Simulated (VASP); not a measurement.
# VSi (CsCl type) (Pm-3m) in VASP: further runs

Runs on VSi (CsCl type). Level: LDA. Tasks: relaxation of cell and atoms.

All numbers are computed with VASP 6.6.1; they aren't measurements. Logs are shortened: lines on timing, memory, paths and dates and some standing lists are left out, and cuts for length are marked.

### 1 The cell of the first run

It takes space group Pm-3m (No. 221, cubic). Conventional cell: a = 2.772 Å, b = 2.772 Å, c = 2.772 Å, α = 90.00°, β = 90.00°, γ = 90.00°. Within 3.2 Å of V (site symmetry m-3m) lie 8 Si at 2.40 Å and 6 V at 2.77 Å. Si (site symmetry m-3m) has 8 V at 2.40 Å and 6 Si at 2.77 Å within 3.2 Å.

### 2 Relaxation of cell and atoms, LDA, target pressure 39 GPa, at which the enthalpy is minimised

Input file INCAR:

```
SYSTEM = VSi
PREC = Accurate ; ENCUT = 600
EDIFF = 1E-6 ; ISMEAR = -1
SIGMA = 0.1 ; LREAL = .False.
LASPH = .True. ; NELM = 100
ALGO = Normal ; ISIF = 3
LWAVE = .False. ; LCHARG = .False.
IBRION = 2 ; NSW = 32
EDIFFG = -0.005 ; PSTRESS = 390.0
```

Input file KPOINTS:

```
regular mesh
0
Gamma
  14 14 14
  0 0 0
```

Input file POSCAR:

```
VSi
1.0
    2.7721884163      0.0000000000      0.0000000000
    0.0000000000      2.7721884163      0.0000000000
    0.0000000000      0.0000000000      2.7721884163
V Si
1 1
Direct
    0.0000000000      0.0000000000      0.0000000000
    0.5000000000      0.5000000000      0.5000000000
```

Potentials or basis: VASP PAW LDA potentials, release 64 (V_sv, Si).

Started as:

```console
$ cat potpaw_LDA.64/V_sv/POTCAR potpaw_LDA.64/Si/POTCAR > POTCAR
$ mpirun -np 1 vasp_std > vasp.out
```

OUTCAR:

```text
SYSTEM = VSi
   PREC = Accurate
   ENCUT = 600
   EDIFF = 1E-6
   ISMEAR = -1
   LREAL = .False.
   LASPH = .True.
   NELM = 100
   ISIF = 3
   IBRION = 2
   NSW = 32
   EDIFFG = -0.005
   PSTRESS = 390.0

 ion  position               nearest neighbor table
   1  0.000  0.000  0.000-   2 2.40   2 2.40   2 2.40   2 2.40   2 2.40   2 2.40   2 2.40   2 2.40

   2  0.500  0.500  0.500-   1 2.40   1 2.40   1 2.40   1 2.40   1 2.40   1 2.40   1 2.40   1 2.40

  LATTYP: Found a simple cubic cell.
 ALAT       =     2.7721884163

  Lattice vectors:

 A1 = (   2.7721884163,   0.0000000000,   0.0000000000)
 A2 = (   0.0000000000,   2.7721884163,   0.0000000000)
 A3 = (   0.0000000000,   0.0000000000,   2.7721884163)

Analysis of symmetry for initial positions (statically):
=====================================================================
 Subroutine PRICEL returns:
 Original cell was already a primitive cell.

 Routine SETGRP: Setting up the symmetry group for a
 simple cubic supercell.

 Subroutine GETGRP returns: Found 48 space group operations
 (whereof 48 operations were pure point group operations)
 out of a pool of 48 trial point group operations.

The static configuration has the point symmetry O_h .

Analysis of symmetry for dynamics (positions and initial velocities):
=====================================================================
 Subroutine PRICEL returns:
 Original cell was already a primitive cell.

 Routine SETGRP: Setting up the symmetry group for a
 simple cubic supercell.

 Subroutine GETGRP returns: Found 48 space group operations
 (whereof 48 operations were pure point group operations)
 out of a pool of 48 trial point group operations.

The dynamic configuration has the point symmetry O_h .

 Subroutine INISYM returns: Found 48 space group operations
 (whereof 48 operations are pure point group operations),
 and found     1 'primitive' translations

----------------------------------------------------------------------------------------

                                     Primitive cell

  volume of cell :      21.3043

  direct lattice vectors                    reciprocal lattice vectors
     2.772188416  0.000000000  0.000000000     0.360725842  0.000000000  0.000000000
     0.000000000  2.772188416  0.000000000     0.000000000  0.360725842  0.000000000
     0.000000000  0.000000000  2.772188416     0.000000000  0.000000000  0.360725842

  length of vectors
     2.772188416  2.772188416  2.772188416     0.360725842  0.360725842  0.360725842

[... 93 lines left out ...]
   EMIN   =  10.00;   EMAX   =-10.00  energy-range for DOS
   EFERMI =   0.00;   METHOD = LEGACY
   ISMEAR =    -1;   SIGMA  =   0.10  broadening in eV -4-tet -1-fermi 0-gaus
   EFERMI_NEDOS =   21; number of points for ismear=-14 and -15
   IALGO  =     38    algorithm
   IMIX   =      4    mixing-type and parameters
     AMIX     =   0.40;   BMIX     =  1.00
     AMIX_MAG =   1.60;   BMIX_MAG =  1.00
  volume/ion in A,a.u.               =      10.65        71.88
  Fermi-wavevector in a.u.,A,eV,Ry     =   1.518454  2.869463 31.371000  2.305703
  Thomas-Fermi vector in A             =   2.627573
   LORBIT       =      0    0 simple, 1 ext, 2 COOP (PROOUT), +10 PAW based schemes
   GGA     = CA    functional components
   LHFCALC =     F    Hartree Fock is set to
   AEXX    =    0.0000 exact exchange contribution
   IVDW    =     0    specifies the selected vdW correction
   LEPSILON=     F    determine dielectric tensor
   LRPA    =     F    only Hartree local field effects (RPA)
 conjugate gradient relaxation of ions
 non-spin polarized calculation
  energy-cutoff  :      600.00
  volume of cell :       21.30
 maximum number of plane-waves:       739
 NGX is ok and might be reduce to    24

--------------------------------------- Ionic step        1  -------------------------------------------

 number of electron      17.0000009 magnetization

 Free energy of the ion-electron system (eV)
  ---------------------------------------------------
  ext. energy  EPLUGINS =         0.00000000
  ---------------------------------------------------
  free energy    TOTEN  =       -15.92194535 eV

  energy without entropy =      -15.85195056  energy(sigma->0) =      -15.88694796

------------------------ aborting loop because EDIFF is reached ----------------------------------------

  FORCE on cell =-STRESS in cart. coord.  units (eV):
  Direction    XX          YY          ZZ          XY          YZ          ZX
  --------------------------------------------------------------------------------------
  -------------------------------------------------------------------------------------
  Total        5.2898903      5.2898903      5.2898903      0.0000000      0.0000000     -0.0000000
  in kB      397.8222029    397.8222029    397.8222029      0.0000000      0.0000000     -0.0000000
  external PRESSURE =       7.8222029 kB  Pullay stress =     390.0000000 kB
[... 63 lines left out ...]
--------------------------------------- Ionic step        3  -------------------------------------------

 number of electron      17.0000009 magnetization

 Free energy of the ion-electron system (eV)
  ---------------------------------------------------
  ext. energy  EPLUGINS =         0.00000000
  ---------------------------------------------------
  free energy    TOTEN  =       -15.93305501 eV

  energy without entropy =      -15.86289370  energy(sigma->0) =      -15.89797435

 E-fermi :  13.6090     XC(G=0): -13.5383

 val. band max:       13.6061267907   @ k =   0.5000   0.3571   0.0714
 cond. band min:      13.6120150073   @ k =   0.5000   0.4286   0.0000
 fundamental gap:      0.0058882166
 Fermi energy:        13.6089690199

 k-point     1 :       0.0000    0.0000    0.0000
  band No.  band energies     occupation
      1     -49.1326      2.00000
      2     -23.3130      2.00000
      3     -23.3130      2.00000
      4     -23.3130      2.00000
      5       0.3661      2.00000
      6      10.6755      2.00000
      7      10.6755      2.00000
      8      15.3718      0.00000
      9      15.3718      0.00000
     10      15.3718      0.00000
     11      17.5364      0.00000
     12      17.5364      0.00000
[... 331 lines left out ...]
 k-point    24 :       0.3571    0.2143    0.0000
  band No.  band energies     occupation
      1     -49.0730      2.00000
      2     -23.6511      2.00000
      3     -23.4442      2.00000
      4     -23.2635      2.00000
      5       3.5057      2.00000
      6       8.2757      2.00000
      7      10.8732      2.00000
      8      12.6830      1.99981
      9      13.2873      1.92289
     10      14.6796      0.00004
     11      16.8274      0.00000
     12      19.3652      0.00000

 [... further k-points ...]
[... 5 lines left out ...]
  --------------------------------------------------------------------------------------
  -------------------------------------------------------------------------------------
  Total        5.1957245      5.1957245      5.1957245     -0.0000000     -0.0000000      0.0000000
  in kB      389.9125354    389.9125354    389.9125354     -0.0000000     -0.0000000      0.0000000
  external PRESSURE =      -0.0874646 kB  Pullay stress =     390.0000000 kB
[... 21 lines left out ...]
  energy  without entropy=      -15.8628936983  energy(sigma->0) =      -15.89797435

  enthalpy is  TOTEN    =       -10.7361649885 eV   P V=        5.1968900230

 reached required accuracy - stopping structural energy minimisation
```

CONTCAR:

```text
VSi
   1.00000000000000
     2.7741493226626046   -0.0000000000000000   -0.0000000000000000
     0.0000000000000000    2.7741493226626046    0.0000000000000000
    -0.0000000000000000    0.0000000000000000    2.7741493226626046
  V               Si
     1     1
Direct
     0.0000000000000000    0.0000000000000000    0.0000000000000000
     0.5000000000000000    0.5000000000000000    0.5000000000000000

  0.00000000E+00  0.00000000E+00  0.00000000E+00
  0.00000000E+00  0.00000000E+00  0.00000000E+00
```

Run time: 34 s. Hardware: 1 thread of Intel Xeon 8481C, shared host; peak memory 0.16 GiB.

Results:

```yaml
Free_energy: -15.9331 eV
Relaxed_volume: 10.67 Å³/atom
Relaxed_cell: a = 2.774 Å, b = 2.774 Å, c = 2.774 Å, α = 90.00°, β = 90.00°, γ = 90.00°
Space_group_after_relaxing_to_0.1_Å: Pm-3m (No. 221)
Energy_change_on_relaxing_the_run_minimises_the_enthalpy: -5.6 meV/atom
Ionic_steps: 3
Pressure_after_relaxing: 39.0 GPa
Band_gap_on_the_k_mesh: zero (an odd number of electrons rules out a gap without spin polarisation)
```

Step by step:
```tsv
step	energy change (eV)	largest force (eV/Å)	pressure (GPa)	volume (Å³)
1	0.0000	0.0000	39.78	21.30
2	-0.0386	0.0000	37.23	21.47
3	-0.0111	0.0000	38.99	21.35
```

Final structure:
```
CELL_PARAMETERS angstrom
2.77415 0.00000 0.00000
0.00000 2.77415 0.00000
0.00000 0.00000 2.77415
ATOMIC_POSITIONS crystal
V 0.00000 0.00000 0.00000
Si 0.50000 0.50000 0.50000
```

Caveat: the cell is relaxed towards a set pressure, so the run minimises the enthalpy, not the energy; an odd number of electrons without spin polarisation forces a metal; a magnetic or distorted state may lie lower.

### 3 Relaxation of cell and atoms, LDA, target pressure 39 GPa, at which the enthalpy is minimised

This run uses another cell than the first one, of 10.95 Å³/atom.

Input file INCAR:

```
PREC = Accurate ; ENCUT = 600
EDIFF = 1E-7 ; ISMEAR = -1
SIGMA = 0.1 ; LREAL = F
LASPH = T ; NELM = 60
ALGO = Normal ; ISIF = 3
LWAVE = F ; LCHARG = F
IBRION = 2 ; NSW = 60
EDIFFG = -0.005 ; PSTRESS = 390.0
```

Input file KPOINTS:

```
regular mesh
0
Gamma
  14 14 14
```

Input file POSCAR:

```
VSi
1.0
    2.7979329536      0.0000000000      0.0000000000
    0.0000000000      2.7979329536      0.0000000000
    0.0000000000      0.0000000000      2.7979329536
V Si
1 1
Direct
    0.0000000000      0.0000000000      0.0000000000
    0.5000000000      0.5000000000      0.5000000000
```

Potentials or basis: VASP PAW LDA potentials, release 64 (V_sv, Si).

Started as:

```console
$ cat potpaw_LDA.64/V_sv/POTCAR potpaw_LDA.64/Si/POTCAR > POTCAR
$ mpirun -np 1 vasp_std > vasp.out
```

OUTCAR:

```text
PREC = Accurate
   ENCUT = 600
   EDIFF = 1E-7
   ISMEAR = -1
   LREAL = F
   LASPH = T
   NELM = 60
   ISIF = 3
   IBRION = 2
   NSW = 60
   EDIFFG = -0.005
   PSTRESS = 390.0

 ion  position               nearest neighbor table
   1  0.000  0.000  0.000-   2 2.42   2 2.42   2 2.42   2 2.42   2 2.42   2 2.42   2 2.42   2 2.42

   2  0.500  0.500  0.500-   1 2.42   1 2.42   1 2.42   1 2.42   1 2.42   1 2.42   1 2.42   1 2.42

  LATTYP: Found a simple cubic cell.
 ALAT       =     2.7979329536

  Lattice vectors:

 A1 = (   2.7979329536,   0.0000000000,   0.0000000000)
 A2 = (   0.0000000000,   2.7979329536,   0.0000000000)
 A3 = (   0.0000000000,   0.0000000000,   2.7979329536)

Analysis of symmetry for initial positions (statically):
=====================================================================
 Subroutine PRICEL returns:
 Original cell was already a primitive cell.

 Routine SETGRP: Setting up the symmetry group for a
 simple cubic supercell.

 Subroutine GETGRP returns: Found 48 space group operations
 (whereof 48 operations were pure point group operations)
 out of a pool of 48 trial point group operations.

The static configuration has the point symmetry O_h .

[... 168 lines left out ...]
  -------------------------------------------------------------------------------------
  Total        4.2242911      4.2242911      4.2242911     -0.0000000      0.0000000      0.0000000
  in kB      308.9957517    308.9957517    308.9957517     -0.0000000      0.0000000      0.0000000
  external PRESSURE =     -81.0042483 kB  Pullay stress =     390.0000000 kB
[... 101 lines left out ...]
--------------------------------------- Ionic step        4  -------------------------------------------

 number of electron      17.0000009 magnetization

 Free energy of the ion-electron system (eV)
  ---------------------------------------------------
  ext. energy  EPLUGINS =         0.00000000
  ---------------------------------------------------
  free energy    TOTEN  =       -15.93302208 eV

  energy without entropy =      -15.86286604  energy(sigma->0) =      -15.89794406

 E-fermi :  13.6100     XC(G=0): -13.5387

 val. band max:       13.6071535604   @ k =   0.5000   0.3571   0.0714
 cond. band min:      13.6130338893   @ k =   0.5000   0.4286   0.0000
 fundamental gap:      0.0058803289
 Fermi energy:        13.6100117724

 k-point     1 :       0.0000    0.0000    0.0000
  band No.  band energies     occupation
      1     -49.1312      2.00000
      2     -23.3120      2.00000
      3     -23.3120      2.00000
      4     -23.3120      2.00000
      5       0.3666      2.00000
      6      10.6763      2.00000
      7      10.6763      2.00000
      8      15.3730      0.00000
      9      15.3730      0.00000
     10      15.3730      0.00000
     11      17.5376      0.00000
     12      17.5376      0.00000
[... 331 lines left out ...]
 k-point    24 :       0.3571    0.2143    0.0000
  band No.  band energies     occupation
      1     -49.0716      2.00000
      2     -23.6501      2.00000
      3     -23.4432      2.00000
      4     -23.2624      2.00000
      5       3.5063      2.00000
      6       8.2764      2.00000
      7      10.8740      2.00000
      8      12.6840      1.99981
      9      13.2883      1.92292
     10      14.6807      0.00004
     11      16.8287      0.00000
     12      19.3666      0.00000

 [... further k-points ...]
[... 5 lines left out ...]
  --------------------------------------------------------------------------------------
  -------------------------------------------------------------------------------------
  Total        5.1985215      5.1985215      5.1985215     -0.0000000      0.0000000     -0.0000000
  in kB      390.1482083    390.1482083    390.1482083     -0.0000000      0.0000000     -0.0000000
  external PRESSURE =       0.1482083 kB  Pullay stress =     390.0000000 kB
[... 21 lines left out ...]
  energy  without entropy=      -15.8628660411  energy(sigma->0) =      -15.89794406

  enthalpy is  TOTEN    =       -10.7364754033 eV   P V=        5.1965466764

 reached required accuracy - stopping structural energy minimisation
```

CONTCAR:

```text
VSi
   1.00000000000000
     2.7740882274297052    0.0000000000000000    0.0000000000000000
    -0.0000000000000000    2.7740882274297052    0.0000000000000000
     0.0000000000000000    0.0000000000000000    2.7740882274297052
  V               Si
     1     1
Direct
     0.0000000000000000    0.0000000000000000    0.0000000000000000
     0.5000000000000000    0.5000000000000000    0.5000000000000000

  0.00000000E+00  0.00000000E+00  0.00000000E+00
  0.00000000E+00  0.00000000E+00  0.00000000E+00
```

Wall time 48 s (1 thread of Intel Xeon 8481C, shared host); peak memory 0.17 GiB.

What came out:

```yaml
Free_energy: -15.9330 eV
Relaxed_volume: 10.67 Å³/atom
Relaxed_cell: a = 2.774 Å, b = 2.774 Å, c = 2.774 Å, α = 90.00°, β = 90.00°, γ = 90.00°
Space_group_after_relaxing_to_0.1_Å: Pm-3m (No. 221)
Energy_change_on_relaxing_the_run_minimises_the_enthalpy: +60.4 meV/atom
Ionic_steps: 4
Pressure_after_relaxing: 39.0 GPa
Band_gap_on_the_k_mesh: zero (an odd number of electrons rules out a gap without spin polarisation)
```

Step by step:
| step | energy change (eV) | largest force (eV/Å) | pressure (GPa) | volume (Å³) |
| --- | --- | --- | --- | --- |
| 1 | 0.0000 | 0.0000 | 30.90 | 21.90 |
| 2 | 0.4726 | 0.0000 | 59.68 | 20.19 |
| 3 | 0.1182 | 0.0000 | 38.82 | 21.36 |
| 4 | 0.1208 | 0.0000 | 39.01 | 21.35 |

Final structure:
```xyz
2
Lattice="2.7741 0.0000 0.0000 0.0000 2.7741 0.0000 0.0000 0.0000 2.7741" Properties=species:S:1:pos:R:3 pbc="T T T"
V     0.0000    0.0000    0.0000
Si    1.3870    1.3870    1.3870
```

Caveat: the cell is relaxed towards a set pressure, so the run minimises the enthalpy, not the energy; an odd number of electrons without spin polarisation forces a metal; a magnetic or distorted state may lie lower.
